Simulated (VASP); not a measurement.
Wanted: the native input for a VASP 6.6.1 run.

- Task: relaxation of cell and atoms
- Functional: PBE
- Potentials or basis: VASP PAW PBE potentials, release 64 (W_sv, Co)
- Cutoff: 600 eV
- k mesh: 12 × 12 × 12
- Occupations: gaussian, width 0.1 eV
- Spin: no spin polarisation
- Dipole correction: no
- Further INCAR settings: ALGO = Fast; EDIFF = 1e-06; IBRION = 2; EDIFFG = -0.01; NSW = 80; ISIF = 3

The structure of CoW3 lies in POSCAR:

```
CoW3
1.0
    0.0000000000      3.1063930068      3.1063930068
    3.1063930068      0.0000000000      3.1063930068
    3.1063930068      3.1063930068      0.0000000000
W Co
3 1
Direct
    0.2500000000      0.2500000000      0.2500000000
    0.7500000000      0.7500000000      0.7500000000
    0.5000000000      0.5000000000      0.5000000000
    0.0000000000      0.0000000000      0.0000000000
```

These files were run (other wordings do the same):

INCAR

```
  ALGO = Fast
  EDIFF = 1E-6
  EDIFFG = -0.01
  ENCUT = 600
  GGA = PE
  IBRION = 2
  ISIF = 3
  ISMEAR = 0
  LASPH = True
  LCHARG = False
  LREAL = False
  LWAVE = False
  NELM = 100
  NSW = 80
  PREC = Accurate
  SIGMA = 0.1
```

KPOINTS

```
k-points
0
Gamma
  12 12 12
```

Potentials or basis: VASP PAW PBE potentials, release 64 (W_sv, Co).

Run with:

```console
$ cat potpaw_PBE.64/W_sv/POTCAR potpaw_PBE.64/Co/POTCAR > POTCAR
$ mpirun -np 1 vasp_std > vasp.out
```

Results of the run:

- Relaxed volume: 14.91 Å³/atom
- Relaxed cell: a = 4.385 Å, b = 4.385 Å, c = 4.385 Å, α = 60.00°, β = 60.00°, γ = 60.00°
- Space group after relaxing (to 0.1 Å): Fm-3m (No. 225)
- Energy gained by relaxing: 0.4 meV/atom
- Ionic steps: 3
- Pressure after relaxing: -0.1 GPa
- Band gap on the k mesh: zero (an odd number of electrons rules out a gap without spin polarisation)

Caveat: spin-orbit coupling is left out, which moves the levels of the heavy elements; the run has no spin polarisation.

Wall time 6.1 min on 1 thread of AMD EPYC 9R45 96-Core Processor (Zen 5), with other jobs on the host, peak memory 0.28 GiB.
